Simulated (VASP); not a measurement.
Co: single point with PBE

Crystal: Co.

```xyz
6
Lattice="0.0000 3.2387 3.2387 3.2387 0.0000 3.2387 3.2387 3.2387 0.0000" Properties=species:S:1:pos:R:3 pbc="T T T"
Co    0.8097    0.8097    0.8097
Co    0.8097    2.4290    2.4290
Co    2.4290    0.8097    2.4290
Co    2.4290    2.4290    0.8097
Co    3.2387    3.2387    3.2387
Co    4.8580    4.8580    4.8580
```

This isn't the form of Co at room conditions, which is hcp.

```json
{
 "Program": "VASP 6.6.1",
 "Task": "single point",
 "Functional": "PBE",
 "Potentials or basis": "VASP PAW PBE potentials, release 64 (Co_sv)",
 "Cutoff": "690 eV",
 "k mesh": "7 × 7 × 7",
 "Occupations": "fermi-dirac, width 0.05 eV",
 "Spin": "collinear spin, ferromagnetic start",
 "Starting moments": "[2.0, 2.0, 2.0, 2.0, 2.0, 2.0] μB"
}
```

| Property | Result |
| --- | --- |
| Pressure | 1.1 GPa |
| Band gap on the k mesh | zero (filled and empty bands overlap) |
| Net moment | 9.97 μB per cell |
| Site moments | Co +1.70, +1.79 (each value once) μB |
| Valence electrons inside the program's atomic spheres | Co 15.12, 14.95 (each value once) |

Levels at points of the mesh, in eV from the Fermi level:
Spin up:
```csv
k point,band 54,band 55,band 56,band 57,band 58,band 59
"(0.00, 0.00, 0.00)",-0.26,-0.26,1.05,2.62,2.62,2.62
```
Spin down:
```csv
k point,band 43,band 44,band 45,band 46,band 47,band 48,band 49,band 50
"(0.00, 0.00, 0.00)",-0.52,-0.52,0.14,0.14,0.14,0.59,0.59,0.59
```

It took 5.6 min on 1 thread of Intel(R) Xeon(R) Platinum 8488C (Sapphire Rapids) (shared host), peak memory 0.38 GiB.
